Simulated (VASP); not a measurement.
A run of VASP 6.6.1 is set up as follows.

The input POSCAR:

```
Mg3SiO
1.0
    4.1413727241      0.0000000000      0.0000000000
    0.0000000000      4.1413727241      0.0000000000
    0.0000000000      0.0000000000      4.1413727241
Si O Mg
1 1 3
Direct
    0.0000000000      0.0000000000      0.0000000000
    0.5000000000      0.5000000000      0.5000000000
    0.5000000000      0.5000000000      0.0000000000
    0.5000000000      0.0000000000      0.5000000000
    0.0000000000      0.5000000000      0.5000000000
```

INCAR.step1

```
PREC = Accurate
ENCUT = 920
ISMEAR = -1
SIGMA = 0.02
LREAL = F
LASPH = T
NELM = 120
NBANDS = 28
GGA = PE
ALGO = Normal
EDIFF = 1E-5
LWAVE = T
LCHARG = F
GGA_COMPAT = F
```

The input INCAR.step2:

```
PREC = Accurate
ENCUT = 920
EDIFF = 1E-6
ISMEAR = -1
SIGMA = 0.02
LREAL = F
LASPH = T
NELM = 120
ALGO = Normal
ISIF = 2
LWAVE = F
LCHARG = F
METAGGA = R2SCAN
LMIXTAU = T
NBANDS = 28
ISTART = 1
GGA_COMPAT = F
```

Contents of KPOINTS:

```
Automatic mesh
0
Gamma
  6 6 6
```

Potentials or basis: VASP PAW PBE potentials, release 64 (Si, O, Mg_sv).

Launch:

```bash
$ cat potpaw_PBE.64/Si/POTCAR potpaw_PBE.64/O/POTCAR potpaw_PBE.64/Mg_sv/POTCAR > POTCAR
$ cp INCAR.step1 INCAR
$ mpirun -np 1 vasp_std > vasp.out
$ cp INCAR.step2 INCAR
$ mpirun -np 1 vasp_std > vasp.out
```

(1) Estimate the band gap on the k mesh.

(2) What does it give for the pressure?

Results:

(1) 0.16 eV.

(2) 3.3 GPa.

Caveat: the cell stands under pressure; semilocal functionals underestimate gaps, and a narrow one can read as zero; the PAW data sets were made with another functional, which shifts forces and pressure a little.

Cost: the r2SCAN single point behind this (5 atoms in its input) took 4.9 min on one MPI rank of Intel Xeon Platinum 8375C (Ice Lake). The host was shared with other jobs, which can slow a run.
